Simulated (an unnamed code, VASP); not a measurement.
## CdO: VASP beside the unnamed code

```
CELL_PARAMETERS angstrom
0.00000 2.30497 2.30497
2.30497 0.00000 2.30497
2.30497 2.30497 0.00000
ATOMIC_POSITIONS crystal
Cd 0.00000 0.00000 0.00000
O 0.50000 0.50000 0.50000
```

Alike in both runs: task single point; functional r2SCAN; k mesh 8 × 8 × 8; occupations fermi-dirac, width 0.02 eV; no spin polarisation.

```csv
,VASP,unnamed code
version,VASP 6.6.1,unnamed code
potentials or method,"VASP PAW PBE potentials, release 64 (Cd_sv_GW, O)","plane waves, PAW"
plane-wave cutoff (eV),770,500
valence electrons in the cell,26,26
```

```tsv
	VASP	unnamed code	unnamed code less VASP
pressure (GPa)	10.2	10.6	+0.42
```

VASP's potentials were made for PBE, not for r2SCAN. With one functional, cell and mesh, what is left measures potentials, basis and numerics.

Cost of the runs:

- unnamed code: 0.99 s of wall time on 2 threads of an Arm Neoverse V2, started by `dft run input.yaml --threads 2 --pin off --max-ram 3686MiB --backend cpu --events-out ev --progress --plain --runs-dir out`.

Each time is that of a single run on a host shared with other jobs, which can slow it. A time includes anything else that the run computed. The unnamed code was a development build. These times show the scale of the cost.
